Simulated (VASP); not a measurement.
Input of a VASP 6.6.1 run:

The input POSCAR:

```
Fe
1.0
   -1.4357100000      1.4357100000      1.4357100000
    1.4357100000     -1.4357100000      1.4357100000
    1.4357100000      1.4357100000     -1.4357100000
Fe
1
Direct
    0.0000000000      0.0000000000      0.0000000000
```

Contents of INCAR.step1:

```
PREC = Accurate
ENCUT = 660
ISMEAR = -1
SIGMA = 0.05
LREAL = False
LASPH = True
NELM = 200
ISPIN = 2
MAGMOM = 3.63
NUPDOWN = 3.63
LMAXMIX = 4
NBANDS = 14
GGA = PE
ALGO = Normal
EDIFF = 1E-5
LWAVE = True
LCHARG = False
GGA_COMPAT = False
```

File INCAR.step2:

```
PREC = Accurate
ENCUT = 660
EDIFF = 1E-6
ISMEAR = -1
SIGMA = 0.05
LREAL = False
LASPH = True
NELM = 200
ALGO = Normal
ISIF = 2
LWAVE = False
LCHARG = False
ISPIN = 2
MAGMOM = 3.63
LORBIT = 11
NUPDOWN = 3.63
LMAXMIX = 4
METAGGA = R2SCAN
LMIXTAU = True
NBANDS = 14
ISTART = 1
GGA_COMPAT = False
```

KPOINTS

```
regular mesh
0
Gamma
  12 12 12
```

Potentials or basis: VASP PAW PBE potentials, release 64 (Fe).

Run with:

```console
$ cat potpaw_PBE.64/Fe/POTCAR > POTCAR
$ cp INCAR.step1 INCAR
$ mpirun -np 1 vasp_std > vasp.out
$ cp INCAR.step2 INCAR
$ mpirun -np 1 vasp_std > vasp.out
```

(1) Estimate the pressure.

Answers

(1) 32.1 GPa.

Caveat: the cell stands under pressure; the PAW data sets were made with another functional, which shifts forces and pressure a little; the total moment is fixed, so each spin has its own Fermi level and the state may be an excited one.

Run time: the r2SCAN single point behind this took 61 s of wall time on one MPI rank of Intel Xeon 8481C. The host was shared with other jobs, which can slow a run.
